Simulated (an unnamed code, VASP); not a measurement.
# Al2BN3 in VASP and in the unnamed code

```
Al B N
1.0
     2.72491    0.00000    0.00000
    -1.36246    2.35984    0.00000
     0.00000    0.00000   21.71331
Al B N
4 2 6
Direct
  0.33333 0.66667 0.08333
  0.33333 0.66667 0.41667
  0.66667 0.33333 0.58333
  0.66667 0.33333 0.91667
  0.33333 0.66667 0.75000
  0.66667 0.33333 0.25000
  0.33333 0.66667 0.25000
  0.33333 0.66667 0.58333
  0.33333 0.66667 0.91667
  0.66667 0.33333 0.08333
  0.66667 0.33333 0.41667
  0.66667 0.33333 0.75000
```

Alike in both runs: task relaxation of cell and atoms; functional PBE; k mesh 6 × 6 × 1; occupations gaussian, width 0.1 eV; no spin polarisation.

|  | VASP | unnamed code |
| --- | --- | --- |
| version | VASP 6.6.1 | unnamed code |
| potentials or method | VASP PAW PBE potentials, release 64 (Al, B, N), cutoff 600 eV | scalar-relativistic, plane waves, PAW |
| valence electrons in the cell | 48 | 48 |

|  | VASP | unnamed code | unnamed code less VASP |
| --- | --- | --- | --- |
| gap on the k mesh at the Fermi level, each at its own relaxed structure (eV) | 1.81 | 1.81 | +0.002 |
| relaxed volume (Å³/atom) | 9.03 | 9.03 | -0.002 |
| relaxed length of the cell vector where the two differ most in proportion (Å) | 12.919 | 12.881 | -0.0376 |

The k mesh is coarse, so the values compare programs but aren't converged. Noted on VASP's run: the volume moved by over 15 %.

Run times:

|  | VASP | unnamed code |
| --- | --- | --- |
| wall time | not given | 37 s |
| run on | 1 core | 1 thread |
| processor | AMD EPYC 9R45 (Zen 5) | Intel Xeon 6975P-C (Granite Rapids) |
| launch command | `mpirun -np 1 vasp_std > vasp.out` | `dft run input.yaml --threads 1 --pin off --max-ram 2560MiB --backend cpu --events-out ev --progress --plain --runs-dir out` |

Each time is that of a single run on a host shared with other jobs, which can slow it. The unnamed code's time covers its whole relaxation, of 21 steps. The unnamed code was a development build.
